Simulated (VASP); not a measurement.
Input of a VASP 6.6.1 run:

Contents of INCAR:

```
SYSTEM = Hf3As4
PREC = Accurate ; ENCUT = 600
EDIFF = 1E-6 ; ISMEAR = 0
SIGMA = 0.02 ; LREAL = .FALSE.
LASPH = .TRUE. ; NELM = 80
ALGO = Normal ; ISIF = 3
LWAVE = .FALSE. ; LCHARG = .FALSE.
GGA = PE ; IBRION = 2
NSW = 100 ; EDIFFG = -0.01
```

File KPOINTS:

```
regular mesh
0
G
  6 6 6
  0 0 0
```

The input POSCAR:

```
Hf3As4
1.0
    5.8680879123      0.0000000000      0.0000000000
    0.0000000000      5.8680879123      0.0000000000
    0.0000000000      0.0000000000      5.8680879123
Hf As
3 4
Direct
    0.0000000000      0.0000000000      0.5000000000
    0.0000000000      0.5000000000      0.0000000000
    0.5000000000      0.0000000000      0.0000000000
    0.2653884697      0.2653884697      0.2653884697
    0.2653884697      0.7346115303      0.7346115303
    0.7346115303      0.2653884697      0.7346115303
    0.7346115303      0.7346115303      0.2653884697
```

Potentials or basis: VASP PAW PBE potentials, release 64 (Hf_pv, As).

Command:

```bash
$ cat potpaw_PBE.64/Hf_pv/POTCAR potpaw_PBE.64/As/POTCAR > POTCAR
$ mpirun -np 1 vasp_std > vasp.out
```

**Question.** What does it give for the band gap on the k mesh?

**Answer.** 1.06 eV.

**Question.** Estimate the space group after relaxing (to 0.1 Å).

**Answer.** P-43m (No. 215).

**Question.** Estimate the relaxed volume.

**Answer.** 28.80 Å³/atom.

Step by step:
| step | energy change (eV) | largest force (eV/Å) | pressure (GPa) | volume (Å³) |
| --- | --- | --- | --- | --- |
| 1 | 0.0000 | 0.0151 | -0.16 | 202.06 |
| 2 | 0.0000 | 0.0208 | 0.14 | 201.24 |
| 3 | -0.0002 | 0.0039 | 0.00 | 201.63 |

Caveat: the cell differs from its parent crystal (atoms taken out); spin-orbit coupling is left out, which moves the levels of the heavy elements. A k mesh can miss the band edges.

The PBE cell relaxation behind this (7 atoms in its input) took 3 min of wall time on one MPI rank of AMD EPYC 9R45 (Zen 5). The host was shared with other jobs.
